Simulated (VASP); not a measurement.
# TaS2 in VASP: notebook

Runs on TaS2. Level: PBE. Tasks: single point.

Everything below comes from runs of VASP 6.6.1. Logs are shortened: lines on timing, memory, paths and dates and some standing lists are left out, and cuts for length are marked.

**1. The cell of the first run**

The cell holds a slab with vacuum, 3 atoms: a = 3.339 Å, b = 3.339 Å, c = 18.099 Å, α = 90.00°, β = 90.00°, γ = 120.00°.

**2. Single point, PBE**

Contents of INCAR:

```
SYSTEM = TaS2
PREC = Accurate
ENCUT = 400
EDIFF = 1E-6
ISMEAR = 0
SIGMA = 0.02
LREAL = .FALSE.
LASPH = .TRUE.
NELM = 120
ALGO = Normal
ISIF = 2
LWAVE = .FALSE.
LCHARG = .FALSE.
GGA = PE
NBANDS = 18
GGA_COMPAT = .FALSE.
NELMDL = -8
```

Contents of KPOINTS:

```
Automatic mesh
0
G
  17 17 1
  0 0 0
```

Contents of POSCAR:

```
TaS2
1.0
    3.3385202152      0.0000000000      0.0000000000
   -1.6692601076      2.8912433174      0.0000000000
    0.0000000000      0.0000000000     18.0992923037
Ta S
1 2
Direct
    0.0000000000      0.0000000000      0.4994474922
    0.6666666700      0.3333333300      0.5856191600
    0.6666666700      0.3333333300      0.4143808400
```

Potentials or basis: VASP PAW PBE potentials, release 64 (Ta_pv, S).

Run with:

```console
$ cat potpaw_PBE.64/Ta_pv/POTCAR potpaw_PBE.64/S/POTCAR > POTCAR
$ mpirun -np 1 vasp_std > vasp.out
```

OUTCAR:

```text
SYSTEM = TaS2
   PREC = Accurate
   ENCUT = 400
   EDIFF = 1E-6
   ISMEAR = 0
   LREAL = .FALSE.
   LASPH = .TRUE.
   NELM = 120
   ISIF = 2
   GGA = PE
   NELMDL = -8

 ion  position               nearest neighbor table
   1  0.000  0.000  0.499-   3 2.47   3 2.47   3 2.47   2 2.48   2 2.48   2 2.48
   2  0.667  0.333  0.586-   1 2.48   1 2.48   1 2.48
   3  0.667  0.333  0.414-   1 2.47   1 2.47   1 2.47

  LATTYP: Found a hexagonal cell.
 ALAT       =     3.3385202152
 C/A-ratio  =     5.4213517178

  Lattice vectors:

 A1 = (   3.3385202152,   0.0000000000,   0.0000000000)
 A2 = (  -1.6692601076,   2.8912433174,   0.0000000000)
 A3 = (   0.0000000000,   0.0000000000,  18.0992923037)

Analysis of symmetry for initial positions (statically):
=====================================================================
 Subroutine PRICEL returns:
 Original cell was already a primitive cell.

 Routine SETGRP: Setting up the symmetry group for a
 hexagonal supercell.

 Subroutine GETGRP returns: Found  6 space group operations
 (whereof  6 operations were pure point group operations)
 out of a pool of 24 trial point group operations.

The static configuration has the point symmetry C_3v.

Analysis of symmetry for dynamics (positions and initial velocities):
=====================================================================
 Subroutine PRICEL returns:
 Original cell was already a primitive cell.

 Routine SETGRP: Setting up the symmetry group for a
 hexagonal supercell.

 Subroutine GETGRP returns: Found  6 space group operations
 (whereof  6 operations were pure point group operations)
 out of a pool of 24 trial point group operations.

The dynamic configuration has the point symmetry C_3v.

 Subroutine INISYM returns: Found  6 space group operations
 (whereof  6 operations are pure point group operations),
 and found     1 'primitive' translations

----------------------------------------------------------------------------------------

                                     Primitive cell

  volume of cell :     174.7030

  direct lattice vectors                    reciprocal lattice vectors
     3.338520215  0.000000000  0.000000000     0.299533906  0.172935981  0.000000000
    -1.669260108  2.891243317  0.000000000     0.000000000  0.345871962  0.000000000
[... 85 lines left out ...]
   ENCUT  =  400.0 eV  29.40 Ry    5.42 a.u.   5.44  5.44 29.52*2*pi/ulx,y,z
   NELM   =    120;   NELMIN=  2; NELMDL= -8     # of ELM steps
   EDIFF  = 0.1E-05   stopping-criterion for ELM
   LREAL  =      F    real-space projection
   EDIFFG = 0.1E-04   stopping-criterion for IOM
   NSW    =      0    number of steps for IOM
   IBRION =     -1    ionic relax: 0-MD 1-quasi-New 2-CG
   NFREE  =      0    steps in history (QN), initial steepest desc. (CG)
   ISIF   =      2    stress and relaxation
   ISYM   =      2    0-nonsym 1-usesym 2-fastsym
   POTIM  = 0.5000    time-step for ionic-motion
   TEBEG  =    0.0;   TEEND  =   0.0 temperature during run
   PSTRESS=    0.0 pullay stress
   NELECT =      23.0000    total number of electrons
   NUPDOWN=      -1.0000    fix difference up-down
   EMIN   =  10.00;   EMAX   =-10.00  energy-range for DOS
   EFERMI =   0.00;   METHOD = LEGACY
   ISMEAR =     0;   SIGMA  =   0.02  broadening in eV -4-tet -1-fermi 0-gaus
   EFERMI_NEDOS =   21; number of points for ismear=-14 and -15
   IALGO  =     38    algorithm
   IMIX   =      4    mixing-type and parameters
     AMIX     =   0.40;   BMIX     =  1.00
     AMIX_MAG =   1.60;   BMIX_MAG =  1.00
  volume/ion in A,a.u.               =      58.23       392.98
  Fermi-wavevector in a.u.,A,eV,Ry     =   0.832819  1.573800  9.436834  0.693588
  Thomas-Fermi vector in A             =   1.945939
   LORBIT       =      0    0 simple, 1 ext, 2 COOP (PROOUT), +10 PAW based schemes
   GGA     = PE    functional components
   LHFCALC =     F    Hartree Fock is set to
   AEXX    =    0.0000 exact exchange contribution
   IVDW    =     0    specifies the selected vdW correction
   LEPSILON=     F    determine dielectric tensor
   LRPA    =     F    only Hartree local field effects (RPA)
 non-spin polarized calculation
 Gauss-broadening in eV      SIGMA  =   0.02
  energy-cutoff  :      400.00
  volume of cell :      174.70
 maximum number of plane-waves:      3239
 NGX is ok and might be reduce to    24
   NGX = 11   NGY = 11   NGZ = 59

 number of electron      22.9999992 magnetization

 Free energy of the ion-electron system (eV)
  ---------------------------------------------------
  ext. energy  EPLUGINS =         0.00000000
  ---------------------------------------------------
  free energy    TOTEN  =       -23.21058071 eV

  energy without entropy =      -23.20984606  energy(sigma->0) =      -23.21021339

 E-fermi :  -2.4061     XC(G=0):  -4.0300

 val. band max:       -2.4214804187   @ k =   0.2941   0.1765   0.0000
 cond. band min:      -2.3964606098   @ k =   0.2353   0.2353   0.0000
 fundamental gap:      0.0250198088
 Fermi energy:        -2.4060696320

 k-point     1 :       0.0000    0.0000    0.0000
  band No.  band energies     occupation
      1     -36.9334      2.00000
      2     -36.8252      2.00000
      3     -36.8252      2.00000
      4     -16.4350      2.00000
      5     -14.8336      2.00000
      6      -7.9647      2.00000
[... 481 lines left out ...]
      5     -14.5221      2.00000
      6      -7.0959      2.00000
[... 10 lines left out ...]
     17       4.5876      0.00000
     18       4.8388      0.00000

 [... further k-points ...]

------------------------ aborting loop because EDIFF is reached ----------------------------------------

  FORCE on cell =-STRESS in cart. coord.  units (eV):
  Direction    XX          YY          ZZ          XY          YZ          ZX
  --------------------------------------------------------------------------------------
  -------------------------------------------------------------------------------------
  Total        0.2945618      0.2945618      0.7793925      0.0000000      0.0000000      0.0000000
  in kB        2.7013870      2.7013870      7.1477040      0.0000000      0.0000000      0.0000000
  external PRESSURE =       4.1834926 kB  Pullay stress =       0.0000000 kB

 VOLUME and BASIS-vectors are now :
 -----------------------------------------------------------------------------
  energy-cutoff  :      400.00
  volume of cell :      174.70
      direct lattice vectors                 reciprocal lattice vectors
     3.338520215  0.000000000  0.000000000     0.299533906  0.172935981  0.000000000
    -1.669260108  2.891243317  0.000000000     0.000000000  0.345871962  0.000000000
     0.000000000  0.000000000 18.099292304     0.000000000  0.000000000  0.055250779

 POSITION                                       TOTAL-FORCE (eV/Angst)
 -----------------------------------------------------------------------------------
      0.00000      0.00000      9.03965         0.000000      0.000000      0.226764
      1.66926      0.96375     10.59929         0.000000     -0.000000      0.147012
      1.66926      0.96375      7.50000        -0.000000      0.000000     -0.373776
 -----------------------------------------------------------------------------------
    total drift:                               -0.000017      0.000010     -0.000208

  FREE ENERGIE OF THE ION-ELECTRON SYSTEM (eV)
  ---------------------------------------------------
  free  energy   TOTEN  =       -23.2105807149 eV

  energy  without entropy=      -23.2098460585  energy(sigma->0) =      -23.21021339
```

stdout:

```text
POSCAR found type information on POSCAR TaS
 POSCAR found :  2 types and       3 ions
 scaLAPACK will be used
 LDA part: xc-table for (Slater+PW92), standard interpolation
 POSCAR, INCAR and KPOINTS ok, starting setup
 FFT: planning ... GRIDC
 FFT: planning ... GRID_SOFT
 FFT: planning ... GRID
 WAVECAR not read
 entering main loop
```

Wall time 1.7 min (1 thread of Intel Xeon 8481C, shared host); peak memory 0.27 GiB.

Results:

```yaml
Free_energy: -23.2106 eV
Largest_force: 0.374 eV/Å
Band_gap_on_the_k_mesh: zero (an odd number of electrons rules out a gap without spin polarisation)
```

Forces on the atoms (eV/Å):
```
Ta   0.000  0.000  0.227
S    0.000  0.000  0.147
S    0.000  0.000 -0.374
```

Caveat: there is no dipole correction, which matters where the two faces differ; spin-orbit coupling is left out, which moves the levels of the heavy elements; an odd number of electrons without spin polarisation forces a metal; a magnetic or distorted state may lie lower.

**3. Single point, PBE**

Contents of INCAR:

```
SYSTEM = TaS2
  PREC = Accurate
  ENCUT = 400
  EDIFF = 1E-6
  ISMEAR = 0
  SIGMA = 0.02
  LREAL = .False.
  LASPH = .True.
  NELM = 120
  ALGO = Normal
  ISIF = 2
  LWAVE = .False.
  LCHARG = .False.
  GGA = PE
  NBANDS = 18
  GGA_COMPAT = .False.
  NELMDL = -8
```

Contents of KPOINTS:

```
regular mesh
0
Gamma
  17 17 1
  0 0 0
```

POSCAR, as its differences from that of step 2:

```diff
@@ -8,3 +8,3 @@
 Direct
-    0.0000000000      0.0000000000      0.4994474922
+    0.0000000000      0.0000000000      0.5005525078
     0.6666666700      0.3333333300      0.5856191600
```

Potentials or basis: VASP PAW PBE potentials, release 64 (Ta_pv, S).

Run with:

```console
$ cat potpaw_PBE.64/Ta_pv/POTCAR potpaw_PBE.64/S/POTCAR > POTCAR
$ mpirun -np 1 vasp_std > vasp.out
```

OUTCAR:

```text
SYSTEM = TaS2
   PREC = Accurate
   ENCUT = 400
   EDIFF = 1E-6
   ISMEAR = 0
   LREAL = .False.
   LASPH = .True.
   NELM = 120
   ISIF = 2
   GGA = PE
   NELMDL = -8

 ion  position               nearest neighbor table
   1  0.000  0.000  0.501-   2 2.47   2 2.47   2 2.47   3 2.48   3 2.48   3 2.48
   2  0.667  0.333  0.586-   1 2.47   1 2.47   1 2.47
   3  0.667  0.333  0.414-   1 2.48   1 2.48   1 2.48

  LATTYP: Found a hexagonal cell.
 ALAT       =     3.3385202152
 C/A-ratio  =     5.4213517178
[... 698 lines left out ...]

  FORCE on cell =-STRESS in cart. coord.  units (eV):
  Direction    XX          YY          ZZ          XY          YZ          ZX
  --------------------------------------------------------------------------------------
  -------------------------------------------------------------------------------------
  Total        0.2945484      0.2945484      0.7793722      0.0000000      0.0000000      0.0000000
  in kB        2.7012641      2.7012641      7.1475176      0.0000000      0.0000000      0.0000000
  external PRESSURE =       4.1833486 kB  Pullay stress =       0.0000000 kB

 VOLUME and BASIS-vectors are now :
 -----------------------------------------------------------------------------
  energy-cutoff  :      400.00
  volume of cell :      174.70
      direct lattice vectors                 reciprocal lattice vectors
     3.338520215  0.000000000  0.000000000     0.299533906  0.172935981  0.000000000
    -1.669260108  2.891243317  0.000000000     0.000000000  0.345871962  0.000000000
     0.000000000  0.000000000 18.099292304     0.000000000  0.000000000  0.055250779

 POSITION                                       TOTAL-FORCE (eV/Angst)
 -----------------------------------------------------------------------------------
      0.00000      0.00000      9.05965        -0.000000     -0.000000     -0.226765
      1.66926      0.96375     10.59929        -0.000000      0.000000      0.373779
      1.66926      0.96375      7.50000         0.000000     -0.000000     -0.147014
 -----------------------------------------------------------------------------------
    total drift:                               -0.000017      0.000010      0.000207

  FREE ENERGIE OF THE ION-ELECTRON SYSTEM (eV)
  ---------------------------------------------------
  free  energy   TOTEN  =       -23.2105807726 eV

  energy  without entropy=      -23.2098461135  energy(sigma->0) =      -23.21021344
```

OSZICAR:

```text
N       E                     dE             d eps       ncg     rms          rms(c)
DAV:   1     0.113893746468E+03    0.11389E+03   -0.97280E+03  1452   0.800E+02
DAV:   2    -0.143825503191E+02   -0.12828E+03   -0.12645E+03  1516   0.196E+02
DAV:   3    -0.246475410967E+02   -0.10265E+02   -0.10195E+02  1696   0.542E+01
[... 16 lines left out ...]
DAV:  20    -0.232105290443E+02   -0.33181E-04   -0.40640E-06  1440   0.608E-03    0.330E-03
DAV:  21    -0.232105551844E+02   -0.26140E-04   -0.85494E-07  1246   0.350E-03    0.248E-03
DAV:  22    -0.232105752726E+02   -0.20088E-04   -0.12341E-06  1272   0.311E-03    0.110E-03
DAV:  23    -0.232105786633E+02   -0.33907E-05   -0.11567E-07  1278   0.109E-03    0.198E-04
DAV:  24    -0.232105803613E+02   -0.16980E-05   -0.67960E-08  1140   0.684E-04    0.164E-04
DAV:  25    -0.232105807726E+02   -0.41129E-06   -0.13394E-08   906   0.321E-04
   1 F= -.23210581E+02 E0= -.23210213E+02  d E =-.734659E-03
```

It took 2.9 min on 1 thread of Intel Xeon (Emerald Rapids), shared host; peak memory 0.27 GiB.

What came out:

```
Free energy            : -23.2106 eV
Largest force          : 0.374 eV/Å
Band gap on the k mesh : zero (an odd number of electrons rules out a gap without spin polarisation)
```

Forces on the atoms (eV/Å):
```
Ta   0.000  0.000 -0.227
S    0.000  0.000  0.374
S    0.000  0.000 -0.147
```

Caveat: there is no dipole correction, which matters where the two faces differ; spin-orbit coupling is left out, which moves the levels of the heavy elements; an odd number of electrons without spin polarisation forces a metal; a magnetic or distorted state may lie lower.

The gap in the log of VASP goes by the Fermi energy; the results here count the filled bands.